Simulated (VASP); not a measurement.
# BiTeBr in VASP: notebook

BiTeBr is run at these levels: PBE+D3(BJ), LDA; tasks: single point.

Program: VASP 6.6.1. These are calculated values, not measurements. Logs are shortened: lines on timing, memory, paths and dates and some standing lists are left out, and cuts for length are marked.

**1. The cell of the first run**

The cell holds a slab with vacuum, 9 atoms: a = 4.266 Å, b = 4.266 Å, c = 32.574 Å, α = 90.00°, β = 90.00°, γ = 120.00°.

**2. Single point, PBE+D3(BJ)**

INCAR reads:

```
PREC = Accurate ; ENCUT = 400
EDIFF = 1E-6 ; ISMEAR = 0
SIGMA = 0.02 ; LREAL = False
LASPH = True ; NELM = 120
ALGO = Normal ; ISIF = 2
LWAVE = False ; LCHARG = False
LDIPOL = True ; IDIPOL = 3
DIPOL = 0.5 0.5 0.499 ; GGA = PE
IVDW = 12 ; NBANDS = 52
GGA_COMPAT = False ; NELMDL = -8
```

KPOINTS reads:

```
regular mesh
0
Gamma
  12 12 1
```

POSCAR reads:

```
BiTeBr
1.0
    4.2660000000      0.0000000000      0.0000000000
   -2.1330000000      3.6944643725      0.0000000000
    0.0000000000      0.0000000000     32.5740000000
Te Bi Br
3 3 3
Direct
    0.3333333333      0.6666666667      0.2425757164
    0.3333333333      0.6666666667      0.4441933256
    0.3333333333      0.6666666667      0.6457021086
    0.0000000000      0.0000000000      0.2969434251
    0.0000000000      0.0000000000      0.4984443432
    0.0000000000      0.0000000000      0.7000811763
    0.6666666667      0.3333333333      0.3532937406
    0.6666666667      0.3333333333      0.5548176272
    0.6666666667      0.3333333333      0.7565806975
```

Potentials or basis: VASP PAW PBE potentials, release 64 (Te, Bi_d, Br).

On the command line:

```console
cat potpaw_PBE.64/Te/POTCAR potpaw_PBE.64/Bi_d/POTCAR potpaw_PBE.64/Br/POTCAR > POTCAR
mpirun -np 1 vasp_std > vasp.out
```

OUTCAR:

```text
PREC = Accurate
   ENCUT = 400
   EDIFF = 1E-6
   ISMEAR = 0
   LREAL = False
   LASPH = True
   NELM = 120
   ISIF = 2
   GGA = PE
   IVDW = 12
   NELMDL = -8
 IVDW          = 12

 ion  position               nearest neighbor table
   1  0.333  0.667  0.243-   4 3.03   4 3.03   4 3.03
   2  0.333  0.667  0.444-   5 3.03   5 3.03   5 3.03
   3  0.333  0.667  0.646-   6 3.03   6 3.03   6 3.03
   4  0.000  0.000  0.297-   1 3.03   1 3.03   1 3.03   7 3.07   7 3.07   7 3.07
   5  0.000  0.000  0.498-   2 3.03   2 3.03   2 3.03   8 3.07   8 3.07   8 3.07
   6  0.000  0.000  0.700-   3 3.03   3 3.03   3 3.03   9 3.07   9 3.07   9 3.07
   7  0.667  0.333  0.353-   4 3.07   4 3.07   4 3.07
   8  0.667  0.333  0.555-   5 3.07   5 3.07   5 3.07
   9  0.667  0.333  0.757-   6 3.07   6 3.07   6 3.07

  LATTYP: Found a hexagonal cell.
 ALAT       =     4.2660000000
 C/A-ratio  =     7.6357243319

  Lattice vectors:

 A1 = (   4.2660000000,   0.0000000000,   0.0000000000)
 A2 = (  -2.1330000000,   3.6944643725,   0.0000000000)
 A3 = (   0.0000000000,   0.0000000000,  32.5740000000)

Analysis of symmetry for initial positions (statically):
=====================================================================
 Subroutine PRICEL returns:
 Original cell was already a primitive cell.

 Routine SETGRP: Setting up the symmetry group for a
 hexagonal supercell.

 Subroutine GETGRP returns: Found  6 space group operations
 (whereof  6 operations were pure point group operations)
 out of a pool of 24 trial point group operations.

The static configuration has the point symmetry C_3v.

Analysis of symmetry for dynamics (positions and initial velocities):
=====================================================================
 Subroutine PRICEL returns:
 Original cell was already a primitive cell.

 Routine SETGRP: Setting up the symmetry group for a
 hexagonal supercell.

 Subroutine GETGRP returns: Found  6 space group operations
 (whereof  6 operations were pure point group operations)
 out of a pool of 24 trial point group operations.

The dynamic configuration has the point symmetry C_3v.

 Subroutine INISYM returns: Found  6 space group operations
 (whereof  6 operations are pure point group operations),
 and found     1 'primitive' translations

----------------------------------------------------------------------------------------

[... 112 lines left out ...]
   NUPDOWN=      -1.0000    fix difference up-down
   EMIN   =  10.00;   EMAX   =-10.00  energy-range for DOS
   EFERMI =   0.00;   METHOD = LEGACY
   ISMEAR =     0;   SIGMA  =   0.02  broadening in eV -4-tet -1-fermi 0-gaus
   EFERMI_NEDOS =   21; number of points for ismear=-14 and -15
   IALGO  =     38    algorithm
   IMIX   =      4    mixing-type and parameters
     AMIX     =   0.40;   BMIX     =  1.00
     AMIX_MAG =   1.60;   BMIX_MAG =  1.00
  volume/ion in A,a.u.               =      57.04       384.94
  Fermi-wavevector in a.u.,A,eV,Ry     =   0.895406  1.692072 10.908503  0.801752
  Thomas-Fermi vector in A             =   2.017734
   LORBIT       =      0    0 simple, 1 ext, 2 COOP (PROOUT), +10 PAW based schemes
   GGA     = PE    functional components
   LHFCALC =     F    Hartree Fock is set to
   AEXX    =    0.0000 exact exchange contribution
   IVDW    =    12    specifies the selected vdW correction
   LEPSILON=     F    determine dielectric tensor
   LRPA    =     F    only Hartree local field effects (RPA)
 non-spin polarized calculation
 Gauss-broadening in eV      SIGMA  =   0.02
  energy-cutoff  :      400.00
  volume of cell :      513.39
 maximum number of plane-waves:      9368
 NGX is ok and might be reduce to    28
   NGX = 13   NGY = 13   NGZ =107

 number of electron      84.0000015 magnetization

 dipolmoment           0.000000      0.000000      0.197856 electrons x Angstroem

 Free energy of the ion-electron system (eV)
  ---------------------------------------------------
  ext. energy  EPLUGINS =         0.00000000
  ---------------------------------------------------
  free energy    TOTEN  =       -30.36494925 eV

  energy without entropy =      -30.36494925  energy(sigma->0) =      -30.36494925

 E-fermi :   0.5095     XC(G=0):  -5.6039

 val. band max:        0.3921477538   @ k =   0.0833   0.0833   0.0000
 cond. band min:       0.6977752951   @ k =   0.0000   0.0000   0.0000
 fundamental gap:      0.3056275412
 Fermi energy:         0.5095470858

 k-point     1 :       0.0000    0.0000    0.0000
  band No.  band energies     occupation
      1     -23.4636      2.00000
      2     -23.4636      2.00000
      3     -23.4511      2.00000
      4     -23.4456      2.00000
      5     -23.4456      2.00000
      6     -22.7260      2.00000
[... 1034 lines left out ...]
     51       4.3996      0.00000
     52       6.0413      0.00000

------------------------ aborting loop because EDIFF is reached ----------------------------------------

 vacuum level on the upper side and lower side of the slab       (xc-potential included)         1.110        -1.196

 Edisp (eV)   -2.85611

 E8    (eV) :    -1.3288

  FORCE on cell =-STRESS in cart. coord.  units (eV):
  Direction    XX          YY          ZZ          XY          YZ          ZX
  --------------------------------------------------------------------------------------
  -------------------------------------------------------------------------------------
  Total       0.24939     0.24939    -0.05768     0.00000     0.00000     0.00000
  in kB       0.77831     0.77831    -0.18000     0.00000     0.00000     0.00000
  external pressure =        0.46 kB  Pullay stress =        0.00 kB

 VOLUME and BASIS-vectors are now :
 -----------------------------------------------------------------------------
  energy-cutoff  :      400.00
  volume of cell :      513.39
      direct lattice vectors                 reciprocal lattice vectors
     4.266000000  0.000000000  0.000000000     0.234411627  0.135337616  0.000000000
    -2.133000000  3.694464373  0.000000000     0.000000000  0.270675232  0.000000000
     0.000000000  0.000000000 32.574000000     0.000000000  0.000000000  0.030699331

 POSITION                                       TOTAL-FORCE (eV/Angst)
 -----------------------------------------------------------------------------------
     -0.00000      2.46298      7.90166        -0.000000      0.000000     -0.013944
     -0.00000      2.46298     14.46915        -0.000000      0.000000     -0.013633
     -0.00000      2.46298     21.03310        -0.000000     -0.000000     -0.013811
      0.00000      0.00000      9.67264        -0.000000     -0.000000      0.012311
      0.00000      0.00000     16.23633         0.000000     -0.000000      0.012235
      0.00000      0.00000     22.80444         0.000000     -0.000000      0.012610
      2.13300      1.23149     11.50819         0.000000     -0.000000      0.000887
      2.13300      1.23149     18.07263        -0.000000      0.000000      0.001358
      2.13300      1.23149     24.64486         0.000000     -0.000000      0.001987
 -----------------------------------------------------------------------------------
    total drift:                                0.000002     -0.000000     -0.000290

  FREE ENERGIE OF THE ION-ELECTRON SYSTEM (eV)
  ---------------------------------------------------
  free  energy   TOTEN  =       -33.2210620375 eV

  energy  without entropy=      -33.2210620375  energy(sigma->0) =      -33.22106204

 vacuum level on the upper side and lower side of the slab         6.858         4.521
```

stdout:

```text
POSCAR found type information on POSCAR TeBiBr
 POSCAR found :  3 types and       9 ions
 scaLAPACK will be used
 LDA part: xc-table for (Slater+PW92), standard interpolation
 POSCAR, INCAR and KPOINTS ok, starting setup
 FFT: planning ... GRIDC
 FFT: planning ... GRID_SOFT
 FFT: planning ... GRID
 WAVECAR not read
 entering main loop
```

It took 6 min on 1 thread of AMD EPYC 9R45 (Zen 5), shared host; peak memory 0.54 GiB.

Results:

| Quantity | Value |
| --- | --- |
| Free energy | -33.2211 eV |
| Largest force | 0.014 eV/Å |
| Band gap on the k mesh | 0.31 eV (least direct gap 0.51 eV) |
| Dispersion energy per atom | -0.317 eV |

Forces on the atoms (eV/Å):
```
Te   0.000  0.000 -0.014
Te   0.000  0.000 -0.014
Te   0.000  0.000 -0.014
Bi   0.000  0.000  0.012
Bi   0.000  0.000  0.012
Bi   0.000  0.000  0.013
Br   0.000  0.000  0.001
Br   0.000  0.000  0.001
Br   0.000  0.000  0.002
```

Levels at points of the mesh, in eV from the valence-band top:
| k point | band 40 | band 41 | band 42 | band 43 | band 44 | band 45 |
| --- | --- | --- | --- | --- | --- | --- |
| (0.00, 0.00, 0.00) | -0.22 | -0.22 | -0.20 | 0.31 | 1.06 | 1.12 |
| (0.50, 0.00, 0.00) | -1.21 | -0.80 | -0.73 | 1.05 | 1.84 | 1.96 |

Caveat: spin-orbit coupling is left out, which moves the levels of the heavy elements.

**3. Single point, LDA**

INCAR reads:

```
SYSTEM = BiTeBr
PREC = Accurate
ENCUT = 400
EDIFF = 1E-6
ISMEAR = 0
SIGMA = 0.02
LREAL = .False.
LASPH = .True.
NELM = 120
ALGO = Normal
ISIF = 2
LWAVE = .False.
LCHARG = .False.
LDIPOL = .True.
IDIPOL = 3
DIPOL = 0.5 0.5 0.499
GGA = CA
NBANDS = 52
GGA_COMPAT = .False.
NELMDL = -8
```

KPOINTS reads:

```
Automatic mesh
0
Gamma
  12 12 1
  0 0 0
```

POSCAR is that of step 2.

Potentials or basis: VASP PAW LDA potentials, release 64 (Te, Bi_d, Br).

On the command line:

```console
cat potpaw_LDA.64/Te/POTCAR potpaw_LDA.64/Bi_d/POTCAR potpaw_LDA.64/Br/POTCAR > POTCAR
mpirun -np 1 vasp_std > vasp.out
```

It took 5.3 min on 1 thread of AMD EPYC 9R45 (Zen 5), shared host; peak memory 0.47 GiB.

Results (log left out):

```
Free energy            : -35.2474 eV
Largest force          : 0.336 eV/Å
Band gap on the k mesh : 0.26 eV (least direct gap 0.47 eV)
```

Forces on the atoms (eV/Å):
```
Te   0.000  0.000  0.336
Te   0.000  0.000  0.221
Te   0.000  0.000  0.236
Bi   0.000  0.000 -0.078
Bi   0.000  0.000 -0.039
Bi   0.000  0.000  0.019
Br   0.000  0.000 -0.193
Br   0.000  0.000 -0.181
Br   0.000  0.000 -0.321
```

Levels at points of the mesh, in eV from the valence-band top:
```
           k point  band 40  band 41  band 42  band 43  band 44  band 45
(0.00, 0.00, 0.00)    -0.22    -0.22    -0.22     0.26     0.98     1.12
(0.50, 0.00, 0.00)    -1.20    -0.78    -0.72     1.02     1.79     1.94
```

Caveat: spin-orbit coupling is left out, which moves the levels of the heavy elements.
